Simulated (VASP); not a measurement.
Runs of VASP 6.6.1 on ZrB2. The structure is that of space group P6/mmm (No. 191), or close to it. The cells are those of the table. 

```tsv
cell	gap on the mesh (eV)	pressure (GPa)
a = 3.176, b = 3.176, c = 3.322 Å, angles 90.0, 90.0, 120.0°, 3 atoms	none	(b)
a = 3.195, b = 3.195, c = 3.145 Å, angles 90.0, 90.0, 120.0°, 3 atoms	none	(a)
a = 3.241, b = 3.241, c = 3.190 Å, angles 90.0, 90.0, 120.0°, 3 atoms	none	11.2
a = 3.307, b = 3.307, c = 3.064 Å, angles 90.0, 90.0, 120.0°, 3 atoms	none	11.8
a = 3.050, b = 3.050, c = 3.602 Å, angles 90.0, 90.0, 120.0°, 3 atoms	none	12.6
```

Alike in all rows: task single point; level PBEsol; potentials or basis VASP PAW PBE potentials, release 64 (Zr_sv, B); no spin polarisation; k mesh 18 × 18 × 12; cutoff (eV) 520; smearing gaussian 0.15 eV.

**Question.** Estimate the missing entries.

**Answer.** (a) 24.9; (b) 11.1.

Caveats: the PAW data sets were made with another functional, which shifts forces and pressure a little; the stress differs along the axes, from 4 to 25 GPa (at least some runs); the stress differs along the axes, from 10 to 54 GPa (at least some runs); the stress differs along the axes, from -3 to 39 GPa (at least some runs); the stress differs along the axes, from -9 to 53 GPa (at least some runs); the stress differs along the axes, from -3 to 20 GPa (at least some runs).

A k mesh can miss the band edges, and the runs leave out spin-orbit coupling on Zr.

A gap of «none» marks levels without a gap at the run's occupations.

Run times: 5 timed runs behind this (PBEsol single point; inputs of 3 atoms) needed 27 to 44 s of wall time each (median 32 s), on one MPI rank of Intel Xeon 6975P-C (Granite Rapids). Launch command: `mpirun -np 1 vasp_std > vasp.out`. The hosts were shared with other jobs, which can slow a run.
